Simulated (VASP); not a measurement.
Wanted: the native input for a VASP 6.6.1 run.

```
Task                   : single point
Functional             : PBE
Potentials or basis    : VASP PAW PBE potentials, release 64 (Sn_d, Se)
Cutoff                 : 520 eV
k mesh                 : 12 × 12 × 12
Occupations            : gaussian, width 0.15 eV
Spin                   : no spin polarisation
Dipole correction      : no
Further INCAR settings : ALGO = Normal; EDIFF = 1e-07; NBANDS = 32
```

The structure of Sn3Se lies in POSCAR:

```
Sn3Se
1.0
    0.0000000000      3.7279542406      3.9143519526
    3.7279542406      0.0000000000      3.9143519526
    3.7279542406      3.7279542406      0.0000000000
Sn Se
3 1
Direct
    0.2500000000      0.2500000000      0.2500000000
    0.7500000000      0.7500000000      0.7500000000
    0.5000000000      0.5000000000      0.5000000000
    0.0000000000      0.0000000000      0.0000000000
```

This cell differs from its parent crystal: strain +0.0500 x Voigt [0, 0, 1, 0, 0, 0].

The input as run:

INCAR

```
SYSTEM = Sn3Se
ALGO = Normal ; EDIFF = 1E-7
ENCUT = 520 ; GGA = PE
ISIF = 2 ; ISMEAR = 0
LASPH = .True. ; LCHARG = .False.
LREAL = .False. ; LWAVE = .False.
NBANDS = 32 ; NELM = 100
PREC = Accurate ; SIGMA = 0.15
```

KPOINTS

```
k-points
0
Gamma
  12 12 12
  0 0 0
```

Potentials or basis: VASP PAW PBE potentials, release 64 (Sn_d, Se).

The run is started by

```sh
$ cat potpaw_PBE.64/Sn_d/POTCAR potpaw_PBE.64/Se/POTCAR > POTCAR
$ mpirun -np 1 vasp_std > vasp.out
```

It gave:

```yaml
Pressure: -2.1 GPa
Band_gap_on_the_k_mesh: zero (bands 24 and 25 overlap by 1.95 eV)
```

Caveat: the cell differs from its parent crystal (strain +0.0500 x Voigt [0, 0, 1, 0, 0, 0]); spin-orbit coupling is left out, which moves the levels of the heavy elements.

Wall time 20 min on 1 thread of Intel Xeon 8259CL, with other jobs on the host, peak memory 0.55 GiB.
